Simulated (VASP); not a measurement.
# Mo (P6/mmm) in VASP: a series of runs, part 2 of 2

VASP 6.6.1.

## (4) Single point, revPBE (16.94 Å³/atom)

This run uses another cell than the first one, of 16.94 Å³/atom.

INCAR

```
SYSTEM = Mo
ALGO = Normal ; EDIFF = 1E-7
ENCUT = 520 ; GGA = RE
ISIF = 2 ; ISMEAR = -1
LASPH = .True. ; LCHARG = .False.
LREAL = .False. ; LWAVE = .False.
NBANDS = 28 ; NELM = 80
PREC = Accurate ; SIGMA = 0.1
```

KPOINTS

```
k-points
0
Gamma
  9 9 14
  0 0 0
```

POSCAR

```
Mo
1.0
    4.7457864750      0.0000000000      0.0000000000
   -2.3728932375      4.1099716483      0.0000000000
    0.0000000000      0.0000000000      2.6054965727
Mo
3
Direct
    0.0000000000      1.0000000000      0.0000000000
    0.3333333333      0.6666666667      0.5000000000
    0.6666666667      0.3333333333      0.5000000000
```

Launch:

```sh
$ cat potpaw_PBE.64/Mo_sv/POTCAR > POTCAR
$ mpirun -np 1 vasp_std > vasp.out
```

Run time: 2.3 min. Hardware: 1 thread of Intel Xeon Platinum 8259CL at 2.50GHz (Skylake/Cascade Lake), shared host; peak memory 0.23 GiB.

Results (log left out):

```
Free energy            : -30.2722 eV
Pressure               : -7.9 GPa
Band gap on the k mesh : zero (bands 21 and 22 overlap by 1.27 eV)
```

Stress tensor (GPa, compression positive):
```
-7.16  0.00  0.00
 0.00 -7.16  0.00
 0.00  0.00 -9.24
```

Levels at points of the mesh, in eV from the Fermi level:
```csv
k point,band 18,band 19,band 20,band 21,band 22,band 23,band 24,band 25
"(0.00, 0.00, 0.00)",-2.06,-1.99,-1.99,-0.47,-0.47,1.64,1.64,1.72
"(0.00, 0.00, 0.50)",-1.44,-1.05,-1.05,0.09,0.09,2.22,2.22,2.86
```

Caveat: the cell stands under tension; the PAW data sets were made with another functional, which shifts forces and pressure a little.

## (5) Single point, revPBE (17.59 Å³/atom)

This run uses another cell than the first one, of 17.59 Å³/atom.

INCAR

```
SYSTEM = Mo
ALGO = Normal
EDIFF = 1E-6
ENCUT = 520
GGA = RE
ISIF = 2
ISMEAR = -1
LASPH = .True.
LCHARG = .False.
LREAL = .False.
LWAVE = .False.
NBANDS = 28
NELM = 80
PREC = Accurate
SIGMA = 0.1
```

KPOINTS is that of step 4.

POSCAR

```
Mo
1.0
    4.8058660995      0.0000000000      0.0000000000
   -2.4029330498      4.1620021294      0.0000000000
    0.0000000000      0.0000000000      2.6384810435
Mo
3
Direct
    0.0000000000      1.0000000000      0.0000000000
    0.3333333333      0.6666666667      0.5000000000
    0.6666666667      0.3333333333      0.5000000000
```

Potentials or basis: VASP PAW PBE potentials, release 64 (Mo_sv).

Launch:

```sh
$ cat potpaw_PBE.64/Mo_sv/POTCAR > POTCAR
$ mpirun -np 1 vasp_std > vasp.out
```

OUTCAR:

```text
SYSTEM = Mo
   EDIFF = 1E-6
   ENCUT = 520
   GGA = RE
   ISIF = 2
   ISMEAR = -1
   LASPH = .True.
   LREAL = .False.
   NELM = 80
   PREC = Accurate

 ion  position               nearest neighbor table
   1  0.000  0.000  0.000-   2 3.07   3 3.07   2 3.07   3 3.07   3 3.07   3 3.07   2 3.07   2 3.07
                             3 3.07   3 3.07   2 3.07   2 3.07
   2  0.333  0.667  0.500-   3 2.77   3 2.77   3 2.77   1 3.07   1 3.07   1 3.07   1 3.07   1 3.07
                             1 3.07
   3  0.667  0.333  0.500-   2 2.77   2 2.77   2 2.77   1 3.07   1 3.07   1 3.07   1 3.07   1 3.07
                             1 3.07

  LATTYP: Found a hexagonal cell.
[... 942 lines left out ...]
  --------------------------------------------------------------------------------------
  -------------------------------------------------------------------------------------
  Total       -4.5058124     -4.5058124     -5.4485496      0.0000000      0.0000000      0.0000000
  in kB     -136.7904410   -136.7904410   -165.4106794      0.0000000      0.0000000      0.0000000
  external PRESSURE =    -146.3305205 kB  Pullay stress =       0.0000000 kB

 VOLUME and BASIS-vectors are now :
 -----------------------------------------------------------------------------
  energy-cutoff  :      520.00
  volume of cell :       52.77
      direct lattice vectors                 reciprocal lattice vectors
     4.805866100  0.000000000  0.000000000     0.208079039  0.120134489  0.000000000
    -2.402933050  4.162002129  0.000000000     0.000000000  0.240268978  0.000000000
     0.000000000  0.000000000  2.638481044     0.000000000  0.000000000  0.379005945

 POSITION                                       TOTAL-FORCE (eV/Angst)
 -----------------------------------------------------------------------------------
      0.00000      0.00000      0.00000        -0.000000      0.000000      0.000000
     -0.00000      2.77467      1.31924        -0.000000      0.000000      0.000000
      2.40293      1.38733      1.31924         0.000000      0.000000      0.000000
 -----------------------------------------------------------------------------------
    total drift:                                0.000000      0.000000     -0.000000

  FREE ENERGIE OF THE ION-ELECTRON SYSTEM (eV)
  ---------------------------------------------------
  free  energy   TOTEN  =       -30.1343858529 eV

  energy  without entropy=      -29.9957858954  energy(sigma->0) =      -30.06508587
```

stdout:

```text
POSCAR found type information on POSCAR Mo
 POSCAR found :  1 types and       3 ions
 scaLAPACK will be used
 -----------------------------------------------------------------------------
|                                                                             |
|                                                                             |
|     You enforced a specific xc type in the INCAR file but a different       |
|     I HOPE YOU KNOW WHAT YOU ARE DOING!                                     |
|                                                                             |
 -----------------------------------------------------------------------------

 LDA part: xc-table for (Slater+PW92), standard interpolation
 POSCAR, INCAR and KPOINTS ok, starting setup
 FFT: planning ... GRIDC
 FFT: planning ... GRID_SOFT
 FFT: planning ... GRID
 WAVECAR not read
 entering main loop
```

Run time: 2.2 min. Hardware: 1 thread of Intel Xeon Platinum 8259CL at 2.50GHz (Skylake/Cascade Lake), shared host; peak memory 0.23 GiB.

Results:

```
Free energy            : -30.1344 eV
Pressure               : -14.6 GPa
Band gap on the k mesh : zero (bands 21 and 22 overlap by 1.21 eV)
```

Stress tensor (GPa, compression positive):
```
-13.68   0.00   0.00
  0.00 -13.68   0.00
  0.00   0.00 -16.54
```

Levels at points of the mesh, in eV from the Fermi level:
```
           k point  band 19  band 20  band 21  band 22  band 23  band 24
(0.00, 0.00, 0.00)    -1.92    -1.92    -0.43    -0.43     1.57     1.57
(0.00, 0.00, 0.50)    -0.98    -0.98     0.08     0.08     2.10     2.10
```

Caveat: the cell stands under tension; the PAW data sets were made with another functional, which shifts forces and pressure a little.

## (6) Single point, revPBE (18.24 Å³/atom)

This run uses another cell than the first one, of 18.24 Å³/atom.

INCAR

```
PREC = Accurate ; ENCUT = 520
EDIFF = 1E-7 ; ISMEAR = -1
SIGMA = 0.1 ; LREAL = False
LASPH = True ; NELM = 100
ALGO = Normal ; ISIF = 2
LWAVE = False ; LCHARG = False
GGA = RE ; NBANDS = 28
```

KPOINTS

```
Automatic mesh
0
Gamma
  9 9 14
```

POSCAR

```
Mo
1.0
    4.8644799994      0.0000000000      0.0000000000
   -2.4322399997      4.2127632557      0.0000000000
    0.0000000000      0.0000000000      2.6706608131
Mo
3
Direct
    0.0000000000      1.0000000000      0.0000000000
    0.3333333333      0.6666666667      0.5000000000
    0.6666666667      0.3333333333      0.5000000000
```

Potentials or basis: VASP PAW PBE potentials, release 64 (Mo_sv).

Launch:

```sh
$ cat potpaw_PBE.64/Mo_sv/POTCAR > POTCAR
$ mpirun -np 1 vasp_std > vasp.out
```

Wall time 2.6 min (1 thread of Intel Xeon Platinum 8259CL at 2.50GHz (Skylake/Cascade Lake), shared host); peak memory 0.23 GiB.

The run converged. Its results:

| Property | Result |
| --- | --- |
| Free energy | -29.9220 eV |
| Pressure | -20.1 GPa |
| Band gap on the k mesh | zero (bands 21 and 22 overlap by 1.15 eV) |

Stress tensor (GPa, compression positive):
```
-18.94   0.00   0.00
  0.00 -18.94   0.00
  0.00   0.00 -22.44
```

Levels at points of the mesh, in eV from the Fermi level:
```
           k point  band 17  band 18  band 19  band 20  band 21  band 22  band 23  band 24  band 25  band 26
(0.00, 0.00, 0.00)    -1.91    -1.91    -1.84    -1.84    -0.40    -0.40     1.51     1.51     1.58     1.58
(0.00, 0.00, 0.50)    -2.52    -1.40    -0.91    -0.91     0.07     0.07     2.00     2.00     2.58     2.58
```

Caveat: the cell stands under tension; the PAW data sets were made with another functional, which shifts forces and pressure a little.

## (7) Overview

| cell | gap on the mesh (eV) | pressure (GPa) |
| --- | --- | --- |
| a = 4.621, b = 4.621, c = 2.537 Å, angles 90.0, 90.0, 120.0°, 3 atoms | none | 10.9 |
| a = 4.684, b = 4.684, c = 2.572 Å, angles 90.0, 90.0, 120.0°, 3 atoms | none | 0.5 |
| a = 4.746, b = 4.746, c = 2.605 Å, angles 90.0, 90.0, 120.0°, 3 atoms | none | -7.9 |
| a = 4.806, b = 4.806, c = 2.638 Å, angles 90.0, 90.0, 120.0°, 3 atoms | none | -14.6 |
| a = 4.864, b = 4.864, c = 2.671 Å, angles 90.0, 90.0, 120.0°, 3 atoms | none | -20.1 |

Alike in all rows: task single point; level revPBE; potentials or basis VASP PAW PBE potentials, release 64 (Mo_sv); no spin polarisation; k mesh 9 × 9 × 14; cutoff (eV) 520; smearing fermi-dirac 0.1 eV.

Caveats: the PAW data sets were made with another functional, which shifts forces and pressure a little; the cell stands under tension (at least some runs); the cell stands under pressure (at least some runs).

Total energies depend on the potentials used, so only differences within one code and one set of settings carry meaning.
